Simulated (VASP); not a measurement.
A run of VASP 6.6.1:

INCAR

```
SYSTEM = Ta2O5
PREC = Accurate ; ENCUT = 520
EDIFF = 1E-6 ; ISMEAR = 0
SIGMA = 0.03 ; LREAL = .FALSE.
LASPH = .TRUE. ; NELM = 60
ALGO = Normal ; ISIF = 2
LWAVE = .FALSE. ; LCHARG = .FALSE.
GGA = PS ; NBANDS = 35
```

The input KPOINTS:

```
regular mesh
0
G
  10 10 6
  0 0 0
```

File POSCAR:

```
Ta2O5
1.0
    3.7086027425     -0.1015439398     -0.1000794551
   -0.1067761461      3.7422413308      0.0829536959
   -0.1754392445      0.1382920848      6.4037663015
Ta O
2 5
Direct
    0.4734199700     -0.0425966385      0.4760779401
    0.0204698799      0.0448222211      0.0007756845
    0.5075840774      0.5676877109      0.4761369377
    0.0727145130     -0.0011315627      0.6634924559
   -0.0599085471      0.4445871886      0.0277415668
    0.4792125737      0.0303528508      0.0385088898
    0.0065075331     -0.0437217702      0.3172665252
```

Potentials or basis: VASP PAW PBE potentials, release 64 (Ta_pv, O).

Launch:

```console
$ cat potpaw_PBE.64/Ta_pv/POTCAR potpaw_PBE.64/O/POTCAR > POTCAR
$ mpirun -np 1 vasp_std > vasp.out
```

Hardware: 1 thread of Intel(R) Xeon(R) 6975P-C (Granite Rapids), with other jobs on the host.

Problem. How long does it take, and how much memory?

Solution. Run time: 5.8 min on 1 thread of Intel(R) Xeon(R) 6975P-C (Granite Rapids) (shared host), peak memory 0.73 GiB. Counts: scf iterations 16, k points 304.
